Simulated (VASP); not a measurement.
Wanted: the native input for a VASP 6.6.1 run.

```
Task                   : single point
Functional             : PBEsol
Dispersion             : D4
Potentials or basis    : VASP PAW PBE potentials, release 64 (Se, Pt)
Cutoff                 : 400 eV
k mesh                 : 12 × 12 × 1
Occupations            : gaussian, width 0.03 eV
Spin                   : no spin polarisation
Dipole correction      : yes
Further INCAR settings : ALGO = Normal; EDIFF = 1e-06; NBANDS = 18; NELMDL = -8
```

The structure of PtSe2 lies in POSCAR:

```
PtSe2
1.0
    3.6771056093      0.0000000000      0.0000000000
   -1.8385528047      3.1844668701      0.0000000000
    0.0000000000      0.0000000000     29.0400000030
Se Pt
2 1
Direct
    0.3333333333      0.6666666667      0.2411794738
    0.6666666667      0.3333333333      0.3311345757
    0.0000000000      0.0000000000      0.2861570248
```

These files were run (other wordings do the same):

INCAR

```
ALGO = Normal ; DIPOL = 0.5 0.5 0.286
EDIFF = 1E-6 ; ENCUT = 400
GGA = PS ; GGA_COMPAT = F
IDIPOL = 3 ; ISIF = 2
ISMEAR = 0 ; IVDW = 13
LASPH = T ; LCHARG = F
LDIPOL = T ; LREAL = F
LWAVE = F ; NBANDS = 18
NELM = 120 ; NELMDL = -8
PREC = Accurate ; SIGMA = 0.03
```

KPOINTS

```
k-points
0
Gamma
  12 12 1
```

Potentials or basis: VASP PAW PBE potentials, release 64 (Se, Pt).

Run with:

```console
$ cat potpaw_PBE.64/Se/POTCAR potpaw_PBE.64/Pt/POTCAR > POTCAR
$ mpirun -np 1 vasp_std > vasp.out
```

Results of the run:

```yaml
Largest_force: 0.011 eV/Å
Band_gap_on_the_k_mesh: 1.39 eV (least direct gap 1.68 eV)
Dispersion_energy_per_atom: -0.166 eV
```

Caveat: the PAW data sets were made with another functional, which shifts forces and pressure a little; spin-orbit coupling is left out, which moves the levels of the heavy elements.

Run time: 2.2 min on 1 thread of Intel Xeon 8481C, with other jobs on the host, peak memory 0.34 GiB.
